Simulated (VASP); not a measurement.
# InAs: single point with LDA

Crystal: InAs.

```
In As
1.0
     0.00000    3.01800    3.01800
     3.01800    0.00000    3.01800
     3.01800    3.01800    0.00000
In As
1 1
Direct
  0.01657 0.01657 0.98343
  0.75000 0.75000 0.75000
```

```yaml
Program: VASP 6.6.1
Task: single point
Functional: LDA
Potentials_or_basis: VASP PAW LDA potentials, release 64 (In_d, As)
Cutoff: 520 eV
k_mesh: 12 × 12 × 12
Occupations: gaussian, width 0.02 eV
Spin: no spin polarisation
```

* Pressure: 0.1 GPa
* Largest force: 0.762 eV/Å
* Band gap on the k mesh: 0.10 eV, indirect (least direct gap 0.16 eV)

Forces in eV/Å, atoms in the order of the input:
```
In   0.000  0.000 -0.762
As   0.000  0.000  0.762
```

Stress tensor (GPa, compression positive):
```
 0.16 -2.30  0.00
-2.30  0.16  0.00
 0.00  0.00 -0.14
```

Levels at points of the mesh, in eV from the valence-band top:
```csv
k point,band 6,band 7,band 8,band 9,band 10,band 11,band 12,band 13
"(0.00, 0.00, 0.00)",-12.03,-0.45,-0.30,-0.06,0.10,3.62,3.73,3.92
"(0.50, 0.00, 0.00)",-10.49,-6.13,-1.24,-0.92,0.85,4.33,4.85,6.66
"(0.00, 0.00, 0.50)",-10.58,-5.77,-1.27,-0.92,0.62,4.21,4.73,6.55
"(0.50, 0.50, 0.00)",-9.99,-6.00,-2.55,-2.36,1.25,1.95,8.91,8.94
"(0.00, 0.50, 0.50)",-9.99,-6.04,-2.44,-2.43,1.32,1.86,8.94,9.09
```

Wall time 58 s on 1 thread of Intel(R) Xeon(R) 6975P-C (Granite Rapids), with other jobs on the host, peak memory 0.35 GiB.

Caveat: spin-orbit coupling is left out, which moves the levels of the heavy elements. A k mesh can miss the band edges.
